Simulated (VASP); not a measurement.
Set up this calculation in VASP 6.6.1, as the native input.

```
Task                   : single point
Functional             : r2SCAN
Potentials or basis    : VASP PAW PBE potentials, release 64 (Al, Ni)
Cutoff                 : 520 eV
k mesh                 : 12 × 12 × 8
Occupations            : gaussian, width 0.1 eV
Spin                   : no spin polarisation
Dipole correction      : no
Further INCAR settings : ALGO = Normal; EDIFF = 1e-07; NBANDS = 32
```

Crystal: AlNi2.

```xyz
6
Lattice="3.9787 0.0000 0.0000 -1.9893 3.4456 0.0000 0.0000 0.0000 4.9093" Properties=species:S:1:pos:R:3 pbc="T T T"
Al    0.0000    2.2971    0.9324
Al    1.9893    1.1485    3.9769
Ni    0.0000    2.2971    3.3645
Ni    1.9893    1.1485    1.5448
Ni    0.0000    0.0000    2.4547
Ni    0.0000    0.0000    0.0000
```

One way to write it, as run:

POSCAR

```
AlNi2
1.0
    3.9786660831      0.0000000000      0.0000000000
   -1.9893330415      3.4456259011      0.0000000000
    0.0000000000      0.0000000000      4.9093310457
Al Ni
2 4
Direct
    0.3333333333      0.6666666667      0.1899341771
    0.6666666667      0.3333333333      0.8100658229
    0.3333333333      0.6666666667      0.6853320860
    0.6666666667      0.3333333333      0.3146679140
    0.0000000000      0.0000000000      0.5000000000
    0.0000000000      0.0000000000      0.0000000000
```

INCAR.step1

```
ALGO = Normal
EDIFF = 1E-4
ENCUT = 520
GGA = PE
ISMEAR = 0
LASPH = T
LCHARG = F
LREAL = F
LWAVE = T
NBANDS = 32
NELM = 80
PREC = Accurate
SIGMA = 0.1
```

INCAR.step2

```
ALGO = Normal
EDIFF = 1E-7
ENCUT = 520
ISIF = 2
ISMEAR = 0
ISTART = 1
LASPH = T
LCHARG = F
LMIXTAU = T
LREAL = F
LWAVE = F
METAGGA = R2SCAN
NBANDS = 32
NELM = 80
PREC = Accurate
SIGMA = 0.1
```

KPOINTS

```
k-points
0
Gamma
  12 12 8
```

Potentials or basis: VASP PAW PBE potentials, release 64 (Al, Ni).

Launch:

```bash
$ cat potpaw_PBE.64/Al/POTCAR potpaw_PBE.64/Ni/POTCAR > POTCAR
$ cp INCAR.step1 INCAR
$ mpirun -np 1 vasp_std > vasp.out
$ cp INCAR.step2 INCAR
$ mpirun -np 1 vasp_std > vasp.out
```

Results of the run:

The pressure is 0.0 GPa. The largest force is 0.004 eV/Å and the band gap on the k mesh is zero (bands 23 and 24 overlap by 4.41 eV).

Caveat: the PAW data sets were made with another functional, which shifts forces and pressure a little.

Wall time 19 min on 1 thread of Intel(R) Xeon(R) Platinum 8488C (Sapphire Rapids), on a shared host, peak memory 0.35 GiB.
